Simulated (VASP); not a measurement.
# Cu (Fm-3m) in VASP: single point with PBE

Aim: the single point of Cu with PBE.

All numbers are computed with VASP 6.6.1; they aren't measurements. Logs are shortened: lines on timing, memory, paths and dates and some standing lists are left out, and cuts for length are marked.

### Step 1. The cell of the first run

It takes space group Fm-3m (No. 225, cubic). The conventional cell has a = 3.630 Å, b = 3.630 Å, c = 3.630 Å, α = 90.00°, β = 90.00°, γ = 90.00°. Within 3.4 Å of Cu (site symmetry m-3m) lie 12 Cu at 2.57 Å.

### Step 2. Single point, PBE

Contents of INCAR:

```
SYSTEM = Cu
PREC = Accurate ; ENCUT = 600
EDIFF = 1E-6 ; ISMEAR = 1
SIGMA = 0.1 ; LREAL = .FALSE.
LASPH = .TRUE. ; NELM = 120
ALGO = Normal ; ISIF = 2
LWAVE = .FALSE. ; LCHARG = .FALSE.
GGA = PE ; NBANDS = 12
GGA_COMPAT = .FALSE.
```

Contents of KPOINTS:

```
Automatic mesh
0
G
  18 18 18
  0 0 0
```

Contents of POSCAR:

```
Cu
1.0
    0.0000000000      1.8151750332      1.8151750332
    1.8151750332      0.0000000000      1.8151750332
    1.8151750332      1.8151750332      0.0000000000
Cu
1
Direct
    0.0000000000      0.0000000000      0.0000000000
```

Potentials or basis: VASP PAW PBE potentials, release 64 (Cu).

The run is started by

```sh
> cat potpaw_PBE.64/Cu/POTCAR > POTCAR
> mpirun -np 1 vasp_std > vasp.out
```

OUTCAR:

```text
SYSTEM = Cu
   PREC = Accurate
   ENCUT = 600
   EDIFF = 1E-6
   ISMEAR = 1
   LREAL = .FALSE.
   LASPH = .TRUE.
   NELM = 120
   ISIF = 2
   GGA = PE

 ion  position               nearest neighbor table
   1  0.000  0.000  0.000-

  LATTYP: Found a face centered cubic cell.
 ALAT       =     3.6303500664

  Lattice vectors:

 A1 = (   0.0000000000,   1.8151750332,   1.8151750332)
 A2 = (   1.8151750332,   0.0000000000,   1.8151750332)
 A3 = (   1.8151750332,   1.8151750332,   0.0000000000)

Analysis of symmetry for initial positions (statically):
=====================================================================
 Subroutine PRICEL returns:
 Original cell was already a primitive cell.

 Routine SETGRP: Setting up the symmetry group for a
 face centered cubic supercell.

 Subroutine GETGRP returns: Found 48 space group operations
 (whereof 48 operations were pure point group operations)
 out of a pool of 48 trial point group operations.

The static configuration has the point symmetry O_h .

Analysis of symmetry for dynamics (positions and initial velocities):
=====================================================================
 Subroutine PRICEL returns:
 Original cell was already a primitive cell.

 Routine SETGRP: Setting up the symmetry group for a
 face centered cubic supercell.

 Subroutine GETGRP returns: Found 48 space group operations
 (whereof 48 operations were pure point group operations)
 out of a pool of 48 trial point group operations.

The dynamic configuration has the point symmetry O_h .

 Subroutine INISYM returns: Found 48 space group operations
 (whereof 48 operations are pure point group operations),
 and found     1 'primitive' translations

----------------------------------------------------------------------------------------

                                     Primitive cell

  volume of cell :      11.9615

  direct lattice vectors                    reciprocal lattice vectors
     0.000000000  1.815175033  1.815175033    -0.275455530  0.275455530  0.275455530
     1.815175033  0.000000000  1.815175033     0.275455530 -0.275455530  0.275455530
     1.815175033  1.815175033  0.000000000     0.275455530  0.275455530 -0.275455530

  length of vectors
     2.567045150  2.567045150  2.567045150     0.477102972  0.477102972  0.477102972

  position of ions in fractional coordinates (direct lattice)
     0.000000000  0.000000000  0.000000000

  ion indices of the primitive-cell ions
   primitive index   ion index
                 1           1

[... 83 lines left out ...]
   NUPDOWN=      -1.0000    fix difference up-down
   EMIN   =  10.00;   EMAX   =-10.00  energy-range for DOS
   EFERMI =   0.00;   METHOD = LEGACY
   ISMEAR =     1;   SIGMA  =   0.10  broadening in eV -4-tet -1-fermi 0-gaus
   EFERMI_NEDOS =   21; number of points for ismear=-14 and -15
   IALGO  =     38    algorithm
   IMIX   =      4    mixing-type and parameters
     AMIX     =   0.40;   BMIX     =  1.00
     AMIX_MAG =   1.60;   BMIX_MAG =  1.00
  volume/ion in A,a.u.               =      11.96        80.72
  Fermi-wavevector in a.u.,A,eV,Ry     =   1.592003  3.008449 34.483607  2.534474
  Thomas-Fermi vector in A             =   2.690456
   LORBIT       =      0    0 simple, 1 ext, 2 COOP (PROOUT), +10 PAW based schemes
   GGA     = PE    functional components
   LHFCALC =     F    Hartree Fock is set to
   AEXX    =    0.0000 exact exchange contribution
   IVDW    =     0    specifies the selected vdW correction
   LEPSILON=     F    determine dielectric tensor
   LRPA    =     F    only Hartree local field effects (RPA)
 non-spin polarized calculation
 Methfessel and Paxton  Order N= 1 SIGMA  =   0.10
  energy-cutoff  :      600.00
  volume of cell :       11.96
 maximum number of plane-waves:       411
 NGX is ok and might be reduce to    24

 number of electron      10.9999998 magnetization

 Free energy of the ion-electron system (eV)
  ---------------------------------------------------
  ext. energy  EPLUGINS =         0.00000000
  ---------------------------------------------------
  free energy    TOTEN  =        -3.72836371 eV

  energy without entropy =       -3.72839381  energy(sigma->0) =       -3.72837374

 E-fermi :   7.3994     XC(G=0): -12.6514

 val. band max:        7.3477771576   @ k =   0.5000   0.3333   0.1667
 cond. band min:       7.4084431241   @ k =   0.5000   0.2778   0.1111
 fundamental gap:      0.0606659665
 Fermi energy:         7.3994428632

 k-point     1 :       0.0000    0.0000    0.0000
  band No.  band energies     occupation
      1      -1.8254      2.00000
      2       4.4477      2.00000
      3       4.4477      2.00000
      4       4.4477      2.00000
      5       5.2539      2.00000
      6       5.2539      2.00000
      7      29.9211      0.00000
      8      32.4676      0.00000
      9      32.4676      0.00000
     10      32.4676      0.00000
     11      34.9511      0.00000
     12      34.9511      0.00000
[... 331 lines left out ...]
 k-point    24 :      -0.2222    0.0556    0.0000
  band No.  band energies     occupation
      1       0.2306      2.00000
      2       4.1628      2.00000
      3       4.6015      2.00000
      4       4.6390      2.00000
      5       5.2077      2.00000
      6       5.4464      2.00000
      7      20.2987      0.00000
      8      27.2370      0.00000
      9      30.9341      0.00000
     10      31.9505      0.00000
     11      34.5414      0.00000
     12      35.1542      0.00000

 [... further k-points ...]

------------------------ aborting loop because EDIFF is reached ----------------------------------------

  FORCE on cell =-STRESS in cart. coord.  units (eV):
  Direction    XX          YY          ZZ          XY          YZ          ZX
  --------------------------------------------------------------------------------------
  -------------------------------------------------------------------------------------
  Total        0.0512119      0.0512119      0.0512119      0.0000000     -0.0000000      0.0000000
  in kB        6.8595581      6.8595581      6.8595581      0.0000000     -0.0000000      0.0000000
  external PRESSURE =       6.8595581 kB  Pullay stress =       0.0000000 kB

 VOLUME and BASIS-vectors are now :
 -----------------------------------------------------------------------------
  energy-cutoff  :      600.00
  volume of cell :       11.96
      direct lattice vectors                 reciprocal lattice vectors
     0.000000000  1.815175033  1.815175033    -0.275455530  0.275455530  0.275455530
     1.815175033  0.000000000  1.815175033     0.275455530 -0.275455530  0.275455530
     1.815175033  1.815175033  0.000000000     0.275455530  0.275455530 -0.275455530

 POSITION                                       TOTAL-FORCE (eV/Angst)
 -----------------------------------------------------------------------------------
      0.00000      0.00000      0.00000         0.000000     -0.000000     -0.000000
 -----------------------------------------------------------------------------------
    total drift:                               -0.000000      0.000000      0.000000

  FREE ENERGIE OF THE ION-ELECTRON SYSTEM (eV)
  ---------------------------------------------------
  free  energy   TOTEN  =        -3.7283637105 eV

  energy  without entropy=       -3.7283938131  energy(sigma->0) =       -3.72837374
```

OSZICAR:

```text
N       E                     dE             d eps       ncg     rms          rms(c)
DAV:   1     0.454032213759E+02    0.45403E+02   -0.59621E+03  5188   0.172E+03
DAV:   2    -0.313308074843E+01   -0.48536E+02   -0.44996E+02  4776   0.214E+02
DAV:   3    -0.461526780784E+01   -0.14822E+01   -0.14738E+01  5428   0.430E+01
DAV:   4    -0.462501889696E+01   -0.97511E-02   -0.97494E-02  5364   0.305E+00
DAV:   5    -0.462511240731E+01   -0.93510E-04   -0.93509E-04  5544   0.298E-01    0.765E+00
DAV:   6    -0.411852744811E+01    0.50658E+00   -0.14621E+01  5624   0.732E+01    0.398E+00
DAV:   7    -0.374022655785E+01    0.37830E+00   -0.23330E+00  5612   0.292E+01    0.551E-01
DAV:   8    -0.373023078687E+01    0.99958E-02   -0.54422E-03  5552   0.124E+00    0.328E-01
DAV:   9    -0.372836772346E+01    0.18631E-02   -0.11878E-02  5764   0.192E+00    0.345E-02
DAV:  10    -0.372836433441E+01    0.33890E-05   -0.65214E-05  6996   0.142E-01    0.658E-03
DAV:  11    -0.372836371053E+01    0.62389E-06   -0.40759E-07  3972   0.915E-03
   1 F= -.37283637E+01 E0= -.37283737E+01  d E =0.301026E-04
```

stdout:

```text
POSCAR found type information on POSCAR Cu
 POSCAR found :  1 types and       1 ions
 scaLAPACK will be used
 LDA part: xc-table for (Slater+PW92), standard interpolation
 POSCAR, INCAR and KPOINTS ok, starting setup
 FFT: planning ... GRIDC
 FFT: planning ... GRID_SOFT
 FFT: planning ... GRID
 WAVECAR not read
 entering main loop
```

Wall time 41 s (1 thread of Intel Xeon 8481C, shared host); peak memory 0.16 GiB.

What came out:

```yaml
Free_energy: -3.7284 eV
Pressure: 0.7 GPa
Band_gap_on_the_k_mesh: zero (an odd number of electrons rules out a gap without spin polarisation)
```

Levels at points of the mesh, in eV from the Fermi level:
```csv
k point,band 3,band 4,band 5,band 6,band 7,band 8,band 9,band 10
"(0.00, 0.00, 0.00)",-2.95,-2.95,-2.15,-2.15,22.52,25.07,25.07,25.07
"(0.50, 0.00, 0.00)",-2.98,-1.59,-1.59,-0.94,3.73,21.02,21.90,21.90
"(0.50, 0.50, 0.00)",-1.61,-1.45,-1.45,1.54,7.06,13.01,13.01,17.48
```

The gap in the log of VASP goes by the Fermi energy; the results here count the filled bands.